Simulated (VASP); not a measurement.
Write the native input for VASP 6.6.1 that does the following.

| Item | Value |
| --- | --- |
| Task | single point |
| Functional | PBEsol |
| Potentials or basis | VASP PAW PBE potentials, release 64 (Al) |
| Cutoff | 500 eV |
| k mesh | 20 × 20 × 20 |
| Occupations | gaussian, width 0.15 eV |
| Spin | no spin polarisation |
| Dipole correction | no |
| Further INCAR settings | ALGO = Normal; EDIFF = 1e-06; NBANDS = 8 |

The structure of Al lies in POSCAR:

```
Al
1.0
   -1.5514382228      1.5514382228      1.5116577555
    1.5514382228     -1.5514382228      1.5116577555
    1.5514382228      1.5514382228     -1.5116577555
Al
1
Direct
    0.0000000000      0.0000000000      0.0000000000
```

This cell differs from its parent crystal: strain -0.025 along x and y, -0.050 along z.

The input as run:

INCAR

```
ALGO = Normal
EDIFF = 1E-6
ENCUT = 500
GGA = PS
GGA_COMPAT = False
ISIF = 2
ISMEAR = 0
LASPH = True
LCHARG = False
LREAL = False
LWAVE = False
NBANDS = 8
NELM = 120
PREC = Accurate
SIGMA = 0.15
```

KPOINTS

```
k-points
0
Gamma
  20 20 20
```

Potentials or basis: VASP PAW PBE potentials, release 64 (Al).

Run with:

```bash
$ cat potpaw_PBE.64/Al/POTCAR > POTCAR
$ mpirun -np 1 vasp_std > vasp.out
```

It gave:

```yaml
Pressure: 12.7 GPa
Band_gap_on_the_k_mesh: zero (an odd number of electrons rules out a gap without spin polarisation)
```

Caveat: the cell differs from its parent crystal (strain -0.025 along x and y, -0.050 along z); the cell stands under pressure; the PAW data sets were made with another functional, which shifts forces and pressure a little.

Wall time 41 s on 1 thread of Intel Xeon 8481C, on a shared host, peak memory 0.17 GiB.
